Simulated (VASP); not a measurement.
SrO:

```
Sr O
1.0
     0.00000    2.56630    2.56630
     2.56630    0.00000    2.56630
     2.56630    2.56630    0.00000
Sr O
1 1
Direct
  0.50000 0.50000 0.50000
  0.00000 0.00000 0.00000
```

```yaml
Program: VASP 6.6.1
Task: relaxation of cell and atoms
Functional: PBE
Dispersion: D4
Potentials_or_basis: VASP PAW PBE potentials, release 64 (Sr_sv, O)
Cutoff: 600 eV
k_mesh: 6 × 6 × 6
Occupations: gaussian, width 0.01 eV
Spin: no spin polarisation
```

At the start: pressure 2.0 GPa; volume 16.90 Å³/atom.

Task: How do energy, volume and symmetry change on relaxing?

Result: Over 3 steps the energy falls by 2.3 meV/atom and the volume is 17.28 Å³/atom (+2.2 %); space group Fm-3m (No. 225, to 0.1 Å) before and after.

The path:
```tsv
step	energy change (eV)	largest force (eV/Å)	pressure (GPa)	volume (Å³)
1	0.0000	0.0000	2.04	33.80
2	-0.0039	0.0000	-0.76	34.87
3	-0.0047	0.0000	0.01	34.56
```

Final structure:
```
Sr O
1.0
     0.00000    2.58520    2.58520
     2.58520    0.00000    2.58520
     2.58520    2.58520    0.00000
Sr O
1 1
Direct
  0.50000 0.50000 0.50000
  0.00000 0.00000 0.00000
```

Run time: the PBE+D4 cell relaxation behind this (2 atoms in its input) took 32 s of wall time on one MPI rank of Intel Xeon 8481C. The command was `mpirun -np 1 vasp_std > vasp.out`. The host was shared with other jobs, which can slow a run.
